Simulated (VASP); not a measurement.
A run of VASP 6.6.1:

The input INCAR:

```
PREC = Accurate
ENCUT = 600
EDIFF = 1E-6
ISMEAR = -1
SIGMA = 0.03
LREAL = F
LASPH = T
NELM = 120
ALGO = Normal
ISIF = 2
LWAVE = F
LCHARG = F
GGA = PS
NBANDS = 25
GGA_COMPAT = F
```

Contents of KPOINTS:

```
Automatic mesh
0
Gamma
  9 9 2
```

File POSCAR:

```
MgF2
1.0
    3.0836954571      0.0000000000      0.0000000000
   -1.5418477286      2.6705586034      0.0000000000
    0.0000000000      0.0000000000      9.1287211009
Mg F
2 4
Direct
    0.3333333333      0.6666666667      0.6248215901
    0.6666666667      0.3333333333      0.1248215901
    0.6666666667      0.3333333333      0.7270953620
    0.3333333333      0.6666666667      0.2270953620
    0.0000000000      0.0000000000      0.0230850480
    0.0000000000      0.0000000000      0.5230850480
```

Potentials or basis: VASP PAW PBE potentials, release 64 (Mg, F).

The run is started by

```sh
$ cat potpaw_PBE.64/Mg/POTCAR potpaw_PBE.64/F/POTCAR > POTCAR
$ mpirun -np 1 vasp_std > vasp.out
```

Hardware: 1 thread of Intel(R) Xeon(R) 6975P-C (Granite Rapids), on a shared host.

Question: Estimate the wall time of this run.

Answer: Run time: 34 s on 1 thread of Intel(R) Xeon(R) 6975P-C (Granite Rapids) (shared host), peak memory 0.24 GiB. Counts: scf iterations 13, k points 24.
